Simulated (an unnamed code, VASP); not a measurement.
# TlZnCl3 in VASP and in the unnamed code

```
Tl Zn Cl
1.0
     4.90701    0.00000    0.00000
     0.00000    4.90701    0.00000
     0.00000    0.00000    4.90701
Tl Zn Cl
1 1 3
Direct
  0.00000 0.00000 0.00000
  0.50000 0.50000 0.50000
  0.50000 0.50000 0.00000
  0.50000 0.00000 0.50000
  0.00000 0.50000 0.50000
```

Alike in both runs: task single point; functional r2SCAN; k mesh 6 × 6 × 6; no spin polarisation.

```csv
,VASP,unnamed code
version,VASP 6.6.1,unnamed code
potentials or method,"VASP PAW PBE potentials, release 64 (Tl_d, Zn, Cl)","plane waves, PAW"
plane-wave cutoff (eV),520,500
occupations,"gaussian, width 0.01 eV",fixed
valence electrons in the cell,46,46
```

|  | VASP | unnamed code | unnamed code less VASP |
| --- | --- | --- | --- |
| gap on the k mesh at the Fermi level (eV) | 2.29 | 2.29 | -0.005 |
| pressure (GPa) | 0.0 | 0.0 | +0.05 |

VASP's potentials were made for PBE, not for r2SCAN.

Neither program's run includes spin-orbit coupling.

Time and hardware:

- unnamed code: 5.6 s of wall time on 2 threads of an Arm Neoverse V2, started by `dft run input.yaml --threads 2 --pin off --max-ram 3686MiB --backend cpu --events-out ev --progress --plain --runs-dir out`.

Each time is that of a single run on a host shared with other jobs, which can slow it. A time includes anything else that the run computed. The unnamed code was a development build. These times show the scale of the cost.
